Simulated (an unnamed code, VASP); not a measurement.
**Two plane-wave programs on Ge**

The input POSCAR:

```
Ge
1.0
    1.3971490000     -2.6005160000      0.0000000000
    1.3971490000      2.6005160000      0.0000000000
    0.0000000000      0.0000000000      2.6982310000
Ge
1
Direct
    0.5000000000      0.5000000000      0.0000000000
```

Contents of INCAR.step1:

```
ALGO     = Normal         # electronic algorithm
EDIFF    = 1E-5           # SCF threshold, eV
ENCUT    = 520            # plane-wave cutoff, eV
GGA      = PE             # functional
GGA_COMPAT= F            
ISIF     = 2              # what is computed and relaxed
ISMEAR   = -1             # smearing method
KPAR     = 4            
LASPH    = T              # aspherical terms in the spheres
LORBIT   = 11             # projections on sites
LORBMOM  = T            
LREAL    = F              # projectors in reciprocal space
LSORBIT  = T              # spin-orbit coupling
LWAVE    = T              # write WAVECAR
MAGMOM   = 0 0 0          # initial moments
NBANDS   = 25             # bands
NELM     = 150            # most SCF steps
PREC     = Accurate       # precision mode
SIGMA    = 0.05           # smearing width, eV
```

Contents of INCAR.step2:

```
AEXX     = 0.25           # exact-exchange fraction
ALGO     = Normal         # electronic algorithm
EDIFF    = 1E-6           # SCF threshold, eV
ENCUT    = 520            # plane-wave cutoff, eV
GGA      = PE             # functional
GGA_COMPAT= F            
ISIF     = 2              # what is computed and relaxed
ISMEAR   = -1             # smearing method
ISTART   = 1            
KPAR     = 4            
LASPH    = T              # aspherical terms in the spheres
LCHARG   = T              # write CHGCAR
LHFCALC  = T              # exact exchange
LORBIT   = 11             # projections on sites
LORBMOM  = T            
LREAL    = F              # projectors in reciprocal space
LSORBIT  = T              # spin-orbit coupling
LVHAR    = T            
LWAVE    = F              # write WAVECAR
MAGMOM   = 0 0 0          # initial moments
NBANDS   = 25             # bands
NELM     = 150            # most SCF steps
PREC     = Accurate       # precision mode
PRECFOCK = Normal       
SIGMA    = 0.05           # smearing width, eV
```

The input KPOINTS:

```
k-points
0
Gamma
  6 6 5
```

input.yaml

```yaml
crystal:
  lattice:
    - [1.397149, -2.600516, 0.0]
    - [1.397149, 2.600516, 0.0]
    - [0.0, 0.0, 2.698231]
  atoms:
    - { symbol: Ge, position: [0.5, 0.5, 0.0] }
hamiltonian:
  xc: pbe0
  pseudopotentials: { kind: paw_fr }
magnetization:
  noncollinear: true
  spin_orbit: true
kpoints:
  mp_grid: { grid: [6, 6, 5] }
scf:
  occupations: { method: fermi_dirac, width: 0.05 }
  n_extra_bands: 6
output:
  forces: true
  stress: true
  eigenvalues: true
  dos: { projected: false, de: 0.05 }
```

Alike in both runs: functional PBE0; k mesh 6 × 6 × 5; occupations fermi-dirac, width 0.05 eV; non-collinear spin, spin-orbit coupling.

```csv
,VASP,unnamed code
version,VASP 6.6.1,unnamed code
potentials or method,"VASP PAW PBE potentials, release 64 (Ge_d)",unnamed-code PAW
plane-wave cutoff (eV),520,420
valence electrons in the cell,14,14
task,single point,density of states
```

The unnamed code gave:

* pressure (GPa): -0.7
* traceless stress, the component that is largest in VASP (GPa): -10.34

Question: What did VASP give for the same quantities?

Answer: Pressure (GPa): -0.6; traceless stress, the component that is largest in VASP (GPa): -10.39.

The k mesh is coarse, so the values compare programs but aren't converged.

How long it took:

- unnamed code: 63 s of wall time on 2 threads of an Intel Xeon Platinum 8488C (Sapphire Rapids), started by `dft run input.yaml --threads 2 --pin off --max-ram 5632MiB --backend cpu --events-out ev --progress --plain --runs-dir out`.

Each time is that of a single run on a host shared with other jobs, which can slow it. A time includes anything else that the run computed. The unnamed code was a development build.
